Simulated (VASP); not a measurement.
Wanted: the native input for a VASP 6.6.1 run.

| Property | Result |
| --- | --- |
| Task | single point |
| Functional | r2SCAN |
| Potentials or basis | VASP PAW PBE potentials, release 64 (Ni, O) |
| Cutoff | 660 eV |
| k mesh | 2 × 2 × 2 |
| Occupations | fermi-dirac, width 0.1 eV |
| Spin | no spin polarisation |
| Dipole correction | no |
| Further INCAR settings | ALGO = Normal; EDIFF = 1e-06; NBANDS = 15 |

Crystal: NiO.

```xyz
2
Lattice="0.0000 2.0850 2.0850 2.0850 0.0000 2.0850 2.0850 2.0850 0.0000" Properties=species:S:1:pos:R:3 pbc="T T T"
Ni    0.0643    0.1029    0.1157
O     2.1493    2.1879    2.2007
```

These files were run (other wordings do the same):

POSCAR

```
NiO
1.0
    0.0000000000      2.0850000000      2.0850000000
    2.0850000000      0.0000000000      2.0850000000
    2.0850000000      2.0850000000      0.0000000000
Ni O
1 1
Direct
    0.0370000000      0.0185000000      0.0123333333
    0.5370000000      0.5185000000      0.5123333333
```

INCAR.step1

```
SYSTEM = NiO
  PREC = Accurate
  ENCUT = 660
  ISMEAR = -1
  SIGMA = 0.1
  LREAL = .FALSE.
  LASPH = .TRUE.
  NELM = 120
  NBANDS = 15
  GGA = PE
  ALGO = Normal
  EDIFF = 1E-5
  LWAVE = .TRUE.
  LCHARG = .FALSE.
  GGA_COMPAT = .FALSE.
```

INCAR.step2

```
SYSTEM = NiO
  PREC = Accurate
  ENCUT = 660
  EDIFF = 1E-6
  ISMEAR = -1
  SIGMA = 0.1
  LREAL = .FALSE.
  LASPH = .TRUE.
  NELM = 120
  ALGO = Normal
  ISIF = 2
  LWAVE = .FALSE.
  LCHARG = .FALSE.
  METAGGA = R2SCAN
  LMIXTAU = .TRUE.
  NBANDS = 15
  ISTART = 1
  GGA_COMPAT = .FALSE.
```

KPOINTS

```
Automatic mesh
0
G
  2 2 2
  0 0 0
```

Potentials or basis: VASP PAW PBE potentials, release 64 (Ni, O).

Command:

```bash
$ cat potpaw_PBE.64/Ni/POTCAR potpaw_PBE.64/O/POTCAR > POTCAR
$ cp INCAR.step1 INCAR
$ mpirun -np 1 vasp_std > vasp.out
$ cp INCAR.step2 INCAR
$ mpirun -np 1 vasp_std > vasp.out
```

It gave:

```
Pressure               : -16.2 GPa
Band gap on the k mesh : zero (band 8 reaches 9.46 eV, above the bottom of band 9 at 6.70 eV)
```

Caveat: the k points lie up to 1.30 Å⁻¹ apart; the PAW data sets were made with another functional, which shifts forces and pressure a little; the run has no spin polarisation; semilocal functionals often make such compounds metallic where correlation or magnetic order opens a gap, which also shifts bond lengths.

Wall time 25 s on 1 thread of Intel Xeon 8259CL, on a shared host, peak memory 0.16 GiB.
